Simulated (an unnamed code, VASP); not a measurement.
## HfN: VASP beside the unnamed code

```
Hf N
1.0
     0.00000    2.45482    2.63893
     2.45482    0.00000    2.63893
     2.45482    2.45482    0.00000
Hf N
1 1
Cartesian
  0.0000 0.0000 0.0000
  3.6822 3.6822 3.9584
```

Change from the starting cell: strain +0.0750 x Voigt [0, 0, 1, 0, 0, 0], atoms carried along.

Alike in both runs: task single point; functional r2SCAN; k mesh 16 × 16 × 16; occupations gaussian, width 0.15 eV; no spin polarisation.

```csv
,VASP,unnamed code
version,VASP 6.6.1,unnamed code
potentials or method,"VASP PAW PBE potentials, release 64 (Hf_pv, N)","scalar-relativistic, plane waves, PAW"
plane-wave cutoff (eV),520,500
valence electrons in the cell,15,31
```

```csv
,VASP,unnamed code,unnamed code less VASP
gap on the k mesh at the Fermi level (eV),none,none,-
pressure (GPa),-15.9,-14.5,+1.37
"traceless stress, the component that is largest in VASP (GPa)",-8.64,-8.56,+0.080
```

VASP's potentials were made for PBE, not for r2SCAN. A gap of «none» marks a metal or a gap that the smearing closes. The functional is the same, so the differences come from potentials, cutoffs and numerics. VASP's potentials hold 15 valence electrons a cell and the unnamed code's 31, so a difference there can come from the potentials and not from the codes.

Spin-orbit coupling is off throughout.

Run times:

- unnamed code: 81 s of wall time on 1 thread of an Intel Xeon at 2.5 GHz (Skylake/Cascade Lake), started by `dft run input.yaml --threads 1 --pin off --max-ram 2560MiB --backend cpu --events-out ev --progress --plain --runs-dir out`.

Each run was timed once on a shared host, so it is rough. A time includes anything else that the run computed. The unnamed code was a development build. These times show the scale of the cost.
